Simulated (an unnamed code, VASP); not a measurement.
## Cu: VASP beside the unnamed code

INCAR

```
PREC = Accurate ; ENCUT = 600
EDIFF = 1E-6 ; ISMEAR = 0
SIGMA = 0.1 ; LREAL = F
LASPH = T ; NELM = 60
ALGO = Fast ; ISIF = 3
LWAVE = F ; LCHARG = F
GGA = PE ; IVDW = 12
IBRION = 2 ; NSW = 70
EDIFFG = -0.005
```

The input KPOINTS:

```
regular mesh
0
Gamma
  18 18 6
```

File POSCAR:

```
Cu
1.0
    2.5670412900      0.0000000000      0.0000000000
   -1.2835206450      2.2231229697      0.0000000000
    0.0000000000      0.0000000000      8.3865575143
Cu
4
Direct
    0.0000000000      0.0000000000      0.0000000000
    0.3333333333      0.6666666667      0.2500000000
    0.0000000000      0.0000000000      0.5000000000
    0.6666666667      0.3333333333      0.7500000000
```

Input for the unnamed code:

```yaml
crystal:
  lattice:
    - [2.56704129, 0.0, 0.0]
    - [-1.283520645, 2.2231229697, 0.0]
    - [0.0, 0.0, 8.3865575143]
  atoms:
    - { symbol: Cu, position: [0.0, 0.0, 0.0] }
    - { symbol: Cu, position: [0.3333333333, 0.6666666667, 0.25] }
    - { symbol: Cu, position: [0.0, 0.0, 0.5] }
    - { symbol: Cu, position: [0.6666666667, 0.3333333333, 0.75] }
basis:
  ecutwfc: 420
kpoints:
  mp_grid: { grid: [18, 18, 6] }
hamiltonian:
  xc: pbe
  dispersion: d3bj
scf:
  occupations: { method: gaussian, width: 0.1 }
output:
  forces: true
  stress: true
  eigenvalues: true
relax:
  adjacent_minimum: "off"
  f_tol: 0.005
  max_steps: 50
  cell: { stress_tol: 0.05 }
```

Alike in both runs: task relaxation of cell and atoms; functional PBE; dispersion D3(BJ); k mesh 18 × 18 × 6; occupations gaussian, width 0.1 eV; no spin polarisation.

|  | VASP | unnamed code |
| --- | --- | --- |
| version | VASP 6.6.1 | unnamed code |
| potentials or method | VASP PAW PBE potentials, release 64 (Cu) | scalar-relativistic, plane waves, PAW |
| plane-wave cutoff (eV) | 600 | 420 |
| valence electrons in the cell | 44 | 76 |

```csv
,VASP,unnamed code,unnamed code less VASP
"gap on the k mesh at the Fermi level, each at its own relaxed structure (eV)",none,none,-
relaxed volume (Å³/atom),11.36,11.32,-0.043
relaxed length of the cell vector where the two differ most in proportion (Å),2.523,2.520,-0.0034
```

A gap of «none» marks a metal or a gap that the smearing closes. VASP's potentials hold 44 valence electrons a cell and the unnamed code's 76, so a difference there can come from the potentials and not from the codes.

How long it took:

|  | VASP | unnamed code |
| --- | --- | --- |
| wall time | not given | 88 s |
| run on | 1 core | 1 thread |
| processor | AMD EPYC 7R13 | Arm Neoverse V1 |
| launch command | `mpirun -np 1 vasp_std > vasp.out` | `dft run input.yaml --threads 1 --pin off --max-ram 2560MiB --backend cpu --events-out ev --progress --plain --runs-dir out` |

Each time is that of a single run on a host shared with other jobs, which can slow it. The unnamed code's time covers its whole relaxation, of 5 steps. The unnamed code was a development build. These times show the scale of the cost.
